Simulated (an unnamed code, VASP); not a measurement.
**As: VASP beside the unnamed code**

Contents of INCAR:

```
  PREC = Accurate
  ENCUT = 500
  EDIFF = 1E-6
  ISMEAR = 0
  SIGMA = 0.2
  LREAL = False
  LASPH = True
  NELM = 120
  ALGO = Normal
  ISIF = 2
  LWAVE = False
  LCHARG = False
  NBANDS = 12
  GGA_COMPAT = False
```

Contents of KPOINTS:

```
Automatic mesh
0
Gamma
  10 10 10
```

Contents of POSCAR:

```
As
1.0
    1.8799878575      1.0854114956      3.3276505507
   -1.8799878575      1.0854114956      3.3276505507
    0.0000000000     -2.1708229912      3.3276505507
As
2
Direct
    0.7695128170      0.7695128170      0.7695128170
    0.2304871830      0.2304871830      0.2304871830
```

Input for the unnamed code:

```yaml
crystal:
  lattice:
    - [1.8799878575, 1.0854114956, 3.3276505507]
    - [-1.8799878575, 1.0854114956, 3.3276505507]
    - [0.0, -2.1708229912, 3.3276505507]
  atoms:
    - { symbol: As, position: [0.769512817, 0.769512817, 0.769512817] }
    - { symbol: As, position: [0.230487183, 0.230487183, 0.230487183] }
hamiltonian:
  xc: lda
  pseudopotentials:
    kind: paw
    paw:
      As: "pseudopotentials/As.paw"
basis:
  ecutwfc: 420
  fft_grid_basis: typed
kpoints:
  mp_grid: { grid: [10, 10, 10], shift: [0, 0, 0] }
magnetization:
  spin_polarized: false
scf:
  occupations: { method: gaussian, width: 0.2 }
  lower_state_search: "off"
output:
  stress: true
```

Alike in both runs: task single point; functional LDA; k mesh 10 × 10 × 10; occupations gaussian, width 0.2 eV; no spin polarisation.

|  | VASP | unnamed code |
| --- | --- | --- |
| version | VASP 6.6.1 | unnamed code |
| potentials or method | VASP PAW LDA potentials, release 64 (As), cutoff 500 eV | plane waves (420 eV) with PAW, scalar-relativistic |
| valence electrons in the cell | 10 | 30 |

```tsv
	VASP	unnamed code	unnamed code less VASP
pressure (GPa)	0.5	0.0	-0.45
traceless stress, the component that is largest in VASP (GPa)	-0.14	-0.02	+0.119
```

LDA's correlation is that of Perdew and Zunger in VASP and of Perdew and Wang (1992) in the unnamed code. VASP's potentials hold 10 valence electrons a cell and the unnamed code's 30, so a difference there can come from the potentials and not from the codes.

How long it took:

|  | VASP | unnamed code |
| --- | --- | --- |
| wall time | not given | 2.4 s |
| run on | 1 core | 2 threads |
| processor | Intel Xeon 8259CL | Arm Neoverse V1 |
| launch command | `mpirun -np 1 vasp_std > vasp.out` | `dft run input.yaml --threads 2 --pin off --max-ram 5120MiB --backend cpu --events-out ev --progress --plain --runs-dir out` |

Each run was timed once on a shared host, so it is rough. A run may also have computed things that aren't shown. The unnamed code was a development build. These times show the scale of the cost.
